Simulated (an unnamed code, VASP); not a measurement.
## Two plane-wave programs on Si2W

```
CELL_PARAMETERS angstrom
4.47335 0.00000 0.00000
-2.23667 3.87403 0.00000
0.00000 0.00000 6.79859
ATOMIC_POSITIONS crystal
Si 0.86783 0.73567 0.50000
Si 0.13217 0.86783 0.83333
Si 0.73567 0.86783 0.16667
Si 0.13217 0.26433 0.50000
Si 0.86783 0.13217 0.83333
Si 0.26433 0.13217 0.16667
W 0.00000 0.50000 0.16667
W 0.50000 0.50000 0.83333
W 0.50000 0.00000 0.50000
```

Alike in both runs: task single point; functional LDA; k mesh 9 × 9 × 6; occupations gaussian, width 0.03 eV; no spin polarisation.

```csv
,VASP,unnamed code
version,VASP 6.6.1,unnamed code
potentials or method,"VASP PAW LDA potentials, release 64 (Si, W_sv), cutoff 520 eV","scalar-relativistic, plane waves, PAW"
valence electrons in the cell,66,66
```

```csv
,VASP,unnamed code,unnamed code less VASP
gap on the k mesh at the Fermi level (eV),none,none,-
pressure (GPa),15.1,14.5,-0.62
"traceless stress, the component that is largest in VASP (GPa)",-22.83,-22.69,+0.141
rms of the force components (eV/Å),3.637,3.646,+0.0083
```

LDA's correlation is that of Perdew and Zunger in VASP and of Perdew and Wang (1992) in the unnamed code. Atom by atom the forces differ by 0.008 eV/Å (rms over components). A gap of «none» marks a metal or a gap that the smearing closes.

Spin-orbit coupling is off throughout.

How long it took:

|  | VASP | unnamed code |
| --- | --- | --- |
| wall time | not given | 11 s |
| run on | 1 core | 4 threads |
| processor | Intel Xeon 6975P-C (Granite Rapids) | Arm Neoverse N1 |
| launch command | `mpirun -np 1 vasp_std > vasp.out` | `dft run input.yaml --threads 4 --pin off --max-ram 8192MiB --backend cpu --events-out ev --progress --plain --runs-dir out` |

Each time is that of a single run on a shared host, so it is rough. A time includes anything else that the run computed. The unnamed code was a development build.
